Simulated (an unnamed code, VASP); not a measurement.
# One calculation of GaAs, two programs

```xyz
2
Lattice="0.0000 2.8456 2.8456 2.8456 0.0000 2.8456 2.8456 2.8456 0.0000" Properties=species:S:1:pos:R:3 pbc="T T T"
As    4.2684    4.2684    4.2684
Ga    0.0000    0.0000    0.0000
```

Alike in both runs: task single point; functional r2SCAN; k mesh 8 × 8 × 8; occupations fermi-dirac, width 0.05 eV; no spin polarisation.

```csv
,VASP,unnamed code
version,VASP 6.6.1,unnamed code
potentials or method,"VASP PAW PBE potentials, release 64 (As, Ga_d), cutoff 550 eV","all-electron LAPW, scalar-relativistic"
```

The unnamed code gave:

| Item | Value |
| --- | --- |
| gap on the k mesh at the Fermi level (eV) | 0.86 |
| least direct gap on the mesh (eV) | 0.86 |
| pressure (GPa) | -0.9 |

Question: What did VASP give for the same quantities?

Answer: gap on the k mesh at the Fermi level (eV): 0.84; least direct gap on the mesh (eV): 0.84; pressure (GPa): -0.8.

VASP's potentials were made for PBE, not for r2SCAN. The unnamed code ran all-electron here, and VASP with PAW potentials.

Run times:

|  | VASP | unnamed code |
| --- | --- | --- |
| wall time | not given | 38 s |
| run on | 1 core | 1 thread |
| processor | Intel Xeon Platinum 8259CL (Skylake/Cascade Lake) | Intel Xeon at 2.5 GHz (Skylake/Cascade Lake) |
| launch command | `mpirun -np 1 vasp_std > vasp.out` | `dft run input.yaml --threads 1 --pin off --max-ram 3072MiB --backend cpu --events-out ev --progress --plain --runs-dir out` |

Each time is that of a single run on a shared host, so it is rough. A time includes anything else that the run computed. The unnamed code was a development build.
